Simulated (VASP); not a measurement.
Here is a VASP 6.6.1 calculation.

Contents of INCAR:

```
ALGO     = Normal         # electronic algorithm
EDIFF    = 1E-6           # SCF threshold, eV
ENCUT    = 520            # plane-wave cutoff, eV
GGA      = PE             # functional
ISIF     = 2              # what is computed and relaxed
ISMEAR   = 1              # smearing method
LASPH    = T              # aspherical terms in the spheres
LCHARG   = T              # write CHGCAR
LELF     = T              # ELF
LREAL    = F              # projectors in reciprocal space
LVHAR    = T            
LWAVE    = F              # write WAVECAR
NBANDS   = 10             # bands
NELM     = 100            # most SCF steps
PREC     = Accurate       # precision mode
SIGMA    = 0.3            # smearing width, eV
```

The input KPOINTS:

```
k-points
0
Gamma
  16 16 16
```

POSCAR

```
Fe
1.0
   -1.3807996972      1.3807996972      1.3807996972
    1.3807996972     -1.3807996972      1.3807996972
    1.3807996972      1.3807996972     -1.3807996972
Fe
1
Direct
    0.0000000000      0.0000000000      0.0000000000
```

Potentials or basis: VASP PAW PBE potentials, release 64 (Fe).

Launch:

```sh
$ cat potpaw_PBE.64/Fe/POTCAR > POTCAR
$ mpirun -np 1 vasp_std > vasp.out
```

(1) Predict the band gap on the k mesh.

(2) Estimate the pressure.

## Answers

(1) zero (band 4 reaches 7.72 eV, above the bottom of band 5 at 5.69 eV).

(2) -1.5 GPa.

Caveat: the run has no spin polarisation.

The PBE single point behind this took 8 s of wall time on one MPI rank of Intel Xeon Platinum 8488C (Sapphire Rapids). The host was shared, so the time is rough.
